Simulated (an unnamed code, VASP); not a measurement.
**TiCo: VASP beside the unnamed code**

The input POSCAR:

```
TiCo
1.0
   -1.5616395822     -1.5616395822     -3.5762512557
   -1.5616395822     -3.5762512557     -1.5616395822
   -3.5762512557     -1.5616395822     -1.5616395822
Co Ti
1 1
Direct
    0.0000000000      0.0000000000      0.0000000000
    0.5000000000      0.5000000000      0.5000000000
```

File INCAR.step1:

```
SYSTEM = TiCo
PREC = Accurate ; ENCUT = 520
ISMEAR = 0 ; SIGMA = 0.1
LREAL = .False. ; LASPH = .True.
NELM = 100 ; NBANDS = 18
GGA = PE ; ALGO = Normal
EDIFF = 1E-4 ; LWAVE = .True.
LCHARG = .False.
```

INCAR.step2

```
SYSTEM = TiCo
PREC = Accurate ; ENCUT = 520
EDIFF = 1E-6 ; ISMEAR = 0
SIGMA = 0.1 ; LREAL = .False.
LASPH = .True. ; NELM = 100
ALGO = Normal ; ISIF = 2
LWAVE = .False. ; LCHARG = .False.
METAGGA = R2SCAN ; LMIXTAU = .True.
NBANDS = 18 ; ISTART = 1
```

KPOINTS

```
Automatic mesh
0
Gamma
  18 18 18
  0 0 0
```

Input for the unnamed code:

```yaml
crystal:
  lattice:
    - [1.5616395822, 1.5616395822, 3.5762512557]
    - [1.5616395822, 3.5762512557, 1.5616395822]
    - [3.5762512557, 1.5616395822, 1.5616395822]
  atoms:
    - { symbol: Co, position: [0.0, 0.0, 0.0] }
    - { symbol: Ti, position: [0.5, 0.5, 0.5] }
basis:
  ecutwfc: 500
kpoints:
  mp_grid: { grid: [18, 18, 18] }
hamiltonian:
  xc: r2scan
scf:
  occupations: { method: gaussian, width: 0.1 }
  lower_state_search: "off"
output:
  forces: true
  stress: true
  eigenvalues: true
```

Alike in both runs: task single point; functional r2SCAN; k mesh 18 × 18 × 18; occupations gaussian, width 0.1 eV; no spin polarisation.

|  | VASP | unnamed code |
| --- | --- | --- |
| version | VASP 6.6.1 | unnamed code |
| potentials or method | VASP PAW PBE potentials, release 64 (Co, Ti_sv) | scalar-relativistic, plane waves, PAW |
| plane-wave cutoff (eV) | 520 | 500 |
| valence electrons in the cell | 21 | 29 |

VASP gave:

* gap on the k mesh at the Fermi level (eV): none
* pressure (GPa): -4.1

Q: What did the unnamed code give for the same quantities?

A: gap on the k mesh at the Fermi level (eV): none; pressure (GPa): -4.5.

VASP's potentials were made for PBE, not for r2SCAN. A gap of «none» marks a metal or a gap that the smearing closes. VASP's potentials hold 21 valence electrons a cell and the unnamed code's 29, so a difference there can come from the potentials and not from the codes.

Cost of the runs:

|  | VASP | unnamed code |
| --- | --- | --- |
| wall time | not given | 18 s |
| run on | 1 core | 1 thread |
| processor | Intel Xeon 6975P-C (Granite Rapids) | Intel Xeon 6975P-C (Granite Rapids) |
| launch command | `mpirun -np 1 vasp_std > vasp.out` | `dft run input.yaml --threads 1 --pin off --max-ram 2560MiB --backend cpu --events-out ev --progress --plain --runs-dir out` |

Each time is that of a single run on a host shared with other jobs, which can slow it. A time includes anything else that the run computed. The unnamed code was a development build.
